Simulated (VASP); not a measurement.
RbCl:

```
Rb Cl
1.0
     0.00000    3.33821    3.33821
     3.33821    0.00000    3.33821
     3.33821    3.33821    0.00000
Rb Cl
1 1
Cartesian
  0.0000 0.0000 0.0000
  3.3382 3.3382 3.3382
```

This cell differs from its parent crystal: volume scaled by 1.06.

Base run:

| Property | Result |
| --- | --- |
| Program | VASP 6.6.1 |
| Functional | PBEsol |
| Dispersion | D3(BJ) |
| Potentials or basis | VASP PAW PBE potentials, release 64 (Rb_sv, Cl) |
| Cutoff | 500 eV |
| k mesh | 7 × 7 × 7 |
| Occupations | fermi-dirac, width 0.05 eV |
| Spin | no spin polarisation |

Its results: band gap on the k mesh 4.72 eV, direct; pressure -1.7 GPa.

Q: The run is repeated on the same cell with these changes: functional from PBEsol to PBE; dispersion from D3(BJ) to none. What comes out?

A: Band gap on the k mesh 4.86 eV, direct; pressure 0.1 GPa.

Several settings changed at once, so the effect can't be laid on one alone.

Caveats: the PAW data sets were made with another functional, which shifts forces and pressure a little (some runs).

A k mesh can miss the band edges.

Wall-clock times with 2 atoms in the input: PBEsol+D3(BJ) single point, 49 s; PBE single point, 66 s. They ran on one MPI rank of AMD EPYC 7R13. Launch command: `mpirun -np 1 vasp_std > vasp.out`. This isn't a like-for-like benchmark. The hosts were shared with other jobs.
